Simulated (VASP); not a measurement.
HfSi2B4: relaxation of cell and atoms with PBE

Crystal: HfSi2B4.

```
Hf Si B
1.0
     4.00000    0.00000    0.00000
     0.00000    4.00000    0.00000
     0.00000    0.00000    5.20000
Hf Si B
1 2 4
Direct
  0.00000 0.00000 0.00000
  0.50000 0.50000 0.21000
  0.50000 0.50000 0.79000
  0.20400 0.50000 0.50000
  0.79600 0.50000 0.50000
  0.50000 0.20400 0.50000
  0.50000 0.79600 0.50000
```

```
Program                : VASP 6.6.1
Task                   : relaxation of cell and atoms
Functional             : PBE
Potentials or basis    : VASP PAW PBE potentials, release 64 (Hf_pv, Si, B)
Cutoff                 : 500 eV
k mesh                 : 4 × 4 × 3
Occupations            : gaussian, width 0.2 eV
Spin                   : no spin polarisation
Dipole correction      : no
Further INCAR settings : ALGO = Normal; EDIFF = 1e-07; IBRION = 2; EDIFFG = -0.08; NSW = 36; ISIF = 3
```

* Relaxed volume: 13.46 Å³/atom
* Relaxed cell: a = 4.043 Å, b = 4.043 Å, c = 5.767 Å, α = 90.00°, β = 90.00°, γ = 90.00°
* Space group after relaxing (to 0.1 Å): P4/mmm (No. 123)
* Pressure after relaxing: 0.0 GPa
* Largest force after relaxing: 0.074 eV/Å
* Band gap on the k mesh: zero (bands 15 and 16 overlap by 0.74 eV)

Forces on the atoms (eV/Å):
```
Hf   0.000  0.000  0.000
Si   0.000  0.000 -0.016
Si   0.000  0.000  0.016
B    0.074  0.000  0.000
B   -0.074  0.000  0.000
B    0.000  0.074  0.000
B    0.000 -0.074  0.000
```

Stress tensor (GPa, compression positive):
```
0.00 0.00 0.00
0.00 0.00 0.00
0.00 0.00 0.08
```

Final structure:
```xyz
7
Lattice="4.0426 0.0000 0.0000 0.0000 4.0426 0.0000 0.0000 0.0000 5.7671" Properties=species:S:1:pos:R:3 pbc="T T T"
Hf    4.0426    0.0000    0.0000
Si    2.0213    2.0213    1.1900
Si    2.0213    2.0213    4.5771
B     0.7900    2.0213    2.8835
B     3.2526    2.0213    2.8835
B     2.0213    0.7900    2.8835
B     2.0213    3.2526    2.8835
```

Levels at points of the mesh, in eV from the Fermi level:
| k point | band 12 | band 13 | band 14 | band 15 | band 16 | band 17 | band 18 | band 19 |
| --- | --- | --- | --- | --- | --- | --- | --- | --- |
| (0.00, 0.00, 0.00) | -1.41 | -0.75 | 0.14 | 0.74 | 0.74 | 0.83 | 1.36 | 1.48 |
| (0.50, 0.00, 0.00) | -2.09 | -1.11 | -1.06 | -0.36 | 0.24 | 0.79 | 0.96 | 2.06 |
| (0.50, 0.50, 0.00) | -1.78 | -1.78 | -0.03 | -0.03 | 1.16 | 1.75 | 1.95 | 1.95 |

Run time: 2.9 min on 1 thread of Intel Xeon 8481C, with other jobs on the host, peak memory 0.2 GiB.

Caveat: the k points lie up to 0.39 Å⁻¹ apart in the final cell, too coarse for converged energies and pressures of a metal; spin-orbit coupling is left out, which moves the levels of the heavy elements; the relaxation stopped at a loose force limit of 0.08 eV/Å, so its end isn't a converged minimum.
